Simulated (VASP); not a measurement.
# Pb: relaxation of cell and atoms with PBE

The system is Pb.

```
Pb
1.0
     3.56989    0.00000    0.00000
    -1.78495    3.09162    0.00000
     0.00000    0.00000    5.78323
Pb
2
Direct
  0.33333 0.66667 0.25000
  0.66667 0.33333 0.75000
```

This isn't the form of Pb at room conditions, which is fcc.

```
Program                : VASP 6.6.1
Task                   : relaxation of cell and atoms
Functional             : PBE
Potentials or basis    : VASP PAW PBE potentials, release 64 (Pb_d)
Cutoff                 : 500 eV
k mesh                 : 14 × 14 × 8
Occupations            : fermi-dirac, width 0.05 eV
Spin                   : no spin polarisation
Dipole correction      : no
Further INCAR settings : ALGO = Normal; EDIFF = 1e-07; IBRION = 2; EDIFFG = -0.005; NSW = 60; ISIF = 3
```

| Quantity | Value |
| --- | --- |
| Relaxed volume | 31.79 Å³/atom |
| Relaxed cell | a = 3.538 Å, b = 3.538 Å, c = 5.867 Å, α = 90.00°, β = 90.00°, γ = 120.00° |
| Space group after relaxing (to 0.1 Å) | P6_3/mmc (No. 194) |
| Energy gained by relaxing | 1.4 meV/atom |
| Ionic steps | 6 |
| Pressure after relaxing | 0.0 GPa |
| Band gap on the k mesh | zero (bands 14 and 15 overlap by 7.13 eV) |

Step by step:
```csv
step,energy change (eV),largest force (eV/Å),pressure (GPa),volume (Å³)
1,0.0000,0.0000,-0.09,63.83
2,-0.0016,0.0000,-0.02,63.67
3,-0.0028,0.0000,0.11,63.41
4,-0.0028,0.0000,0.11,63.39
5,-0.0028,0.0000,-0.04,63.65
6,-0.0028,0.0000,0.00,63.59
```

Final structure:
```
CELL_PARAMETERS angstrom
3.53767 0.00000 0.00000
-1.76884 3.06371 0.00000
0.00000 0.00000 5.86675
ATOMIC_POSITIONS crystal
Pb 0.33333 0.66667 0.25000
Pb 0.66667 0.33333 0.75000
```

Levels at points of the mesh, in eV from the Fermi level:
| k point | band 10 | band 11 | band 12 | band 13 | band 14 | band 15 | band 16 | band 17 | band 18 |
| --- | --- | --- | --- | --- | --- | --- | --- | --- | --- |
| (0.00, 0.00, 0.00) | -16.80 | -11.42 | -8.19 | -3.98 | 5.49 | 5.49 | 6.92 | 7.11 | 7.11 |
| (0.50, 0.00, 0.00) | -16.77 | -8.17 | -7.07 | -2.88 | -1.51 | -0.41 | 1.71 | 2.13 | 5.33 |
| (0.00, 0.00, 0.50) | -16.85 | -10.32 | -10.32 | 0.53 | 0.53 | 6.26 | 6.26 | 6.26 | 6.26 |
| (0.50, 0.00, 0.50) | -16.78 | -7.49 | -7.49 | -3.46 | -3.46 | 3.28 | 3.28 | 3.38 | 3.38 |

Run time: 7.8 min on 1 thread of Oxide Virtual Turin-like Processor, on a shared host, peak memory 0.22 GiB.

Caveat: spin-orbit coupling is left out, which moves the levels of the heavy elements.
